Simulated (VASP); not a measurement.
Crystal: Cr.

```
Cr
1.0
     0.00000    2.52977    2.52977
     2.52977    0.00000    2.52977
     2.52977    2.52977    0.00000
Cr
2
Direct
  0.12500 0.12500 0.12500
  0.87500 0.87500 0.87500
```

```yaml
Program: VASP 6.6.1
Task: relaxation of cell and atoms
Functional: BLYP
Potentials_or_basis: VASP PAW PBE potentials, release 64 (Cr_pv)
Cutoff: 600 eV
k_mesh: 11 × 11 × 11
Occupations: fermi-dirac, width 0.1 eV
Spin: no spin polarisation
```

At the start: pressure 7.5 GPa; volume 16.19 Å³/atom.

Q: Where does the relaxation end?

A: Over 3 steps the energy falls by 26.3 meV/atom and the volume is 17.38 Å³/atom (+7.3 %); space group Fd-3m (No. 227, to 0.05 Å).

Step by step:
| step | energy change (eV) | largest force (eV/Å) | pressure (GPa) | volume (Å³) |
| --- | --- | --- | --- | --- |
| 1 | 0.0000 | 0.0000 | 7.49 | 32.38 |
| 2 | -0.0392 | 0.0000 | -3.18 | 36.06 |
| 3 | -0.0525 | 0.0000 | -0.02 | 34.76 |

Final structure:
```yaml
crystal:
  lattice:
    - [0.00000, 2.59019, 2.59019]
    - [2.59019, 0.00000, 2.59019]
    - [2.59019, 2.59019, 0.00000]
  atoms:
    - { symbol: Cr, position: [0.12500, 0.12500, 0.12500] }
    - { symbol: Cr, position: [0.87500, 0.87500, 0.87500] }
```

Caveat: the PAW data sets were made with another functional, which shifts forces and pressure a little; the run has no spin polarisation.

Cost: the BLYP cell relaxation behind this (2 atoms in its input) took 66 s (wall time) on one MPI rank of Intel Xeon 6975P-C (Granite Rapids). Command: `mpirun -np 1 vasp_std > vasp.out`. The host was shared with other jobs.
